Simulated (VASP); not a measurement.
Write the native input for VASP 6.6.1 that does the following.

- Task: single point
- Functional: r2SCAN
- Potentials or basis: VASP PAW PBE potentials, release 64 (Sn_d, Te)
- Cutoff: 520 eV
- k mesh: 4 × 4 × 4
- Occupations: fermi-dirac, width 0.19 eV
- Spin: no spin polarisation
- Dipole correction: no
- Further INCAR settings: ALGO = Normal; EDIFF = 1e-06; NBANDS = 20

Crystal: SnTe2.

```xyz
3
Lattice="2.0883 1.2057 6.2910 -2.0883 1.2057 6.2910 0.0000 -2.4114 6.2910" Properties=species:S:1:pos:R:3 pbc="T T T"
Sn    0.0521    0.0388    0.0241
Te   -0.1715   -0.2463    4.6899
Te    0.1230    0.2102   14.1605
```

The input as run:

POSCAR

```
SnTe2
1.0
    2.0883103871      1.2056865642      6.2909642669
   -2.0883103871      1.2056865642      6.2909642669
    0.0000000000     -2.4113731283      6.2909642669
Sn Te
1 2
Direct
    0.0191233546     -0.0058465925     -0.0094433275
    0.1733892910      0.2555097464      0.3166000309
    0.8088195930      0.7499294008      0.6921855847
```

INCAR.step1

```
PREC     = Accurate       # precision mode
ENCUT    = 520            # plane-wave cutoff, eV
ISMEAR   = -1             # smearing method
SIGMA    = 0.19           # smearing width, eV
LREAL    = F              # projectors in reciprocal space
LASPH    = T              # aspherical terms in the spheres
NELM     = 60             # most SCF steps
NBANDS   = 20             # bands
GGA      = PE             # functional
ALGO     = Normal         # electronic algorithm
EDIFF    = 1E-4           # SCF threshold, eV
LWAVE    = T              # write WAVECAR
LCHARG   = F              # write CHGCAR
```

INCAR.step2

```
PREC     = Accurate       # precision mode
ENCUT    = 520            # plane-wave cutoff, eV
EDIFF    = 1E-6           # SCF threshold, eV
ISMEAR   = -1             # smearing method
SIGMA    = 0.19           # smearing width, eV
LREAL    = F              # projectors in reciprocal space
LASPH    = T              # aspherical terms in the spheres
NELM     = 60             # most SCF steps
ALGO     = Normal         # electronic algorithm
ISIF     = 2              # what is computed and relaxed
LWAVE    = F              # write WAVECAR
LCHARG   = F              # write CHGCAR
METAGGA  = R2SCAN         # meta-GGA
LMIXTAU  = T            
NBANDS   = 20             # bands
ISTART   = 1
```

KPOINTS

```
regular mesh
0
Gamma
  4 4 4
```

Potentials or basis: VASP PAW PBE potentials, release 64 (Sn_d, Te).

The run is started by

```sh
$ cat potpaw_PBE.64/Sn_d/POTCAR potpaw_PBE.64/Te/POTCAR > POTCAR
$ cp INCAR.step1 INCAR
$ mpirun -np 1 vasp_std > vasp.out
$ cp INCAR.step2 INCAR
$ mpirun -np 1 vasp_std > vasp.out
```

It gave:

| Item | Value |
| --- | --- |
| Pressure | 6.4 GPa |
| Largest force | 1.943 eV/Å |
| Band gap on the k mesh | zero (bands 13 and 14 overlap by 0.42 eV) |

Caveat: the k points lie up to 0.44 Å⁻¹ apart; semilocal functionals underestimate gaps, so a narrow gap can read as zero; the PAW data sets were made with another functional, which shifts forces and pressure a little; spin-orbit coupling is left out, which moves the levels of the heavy elements.

It took 5.6 min on 1 thread of Intel(R) Xeon(R) Platinum 8488C (Sapphire Rapids) (shared host), peak memory 0.4 GiB.
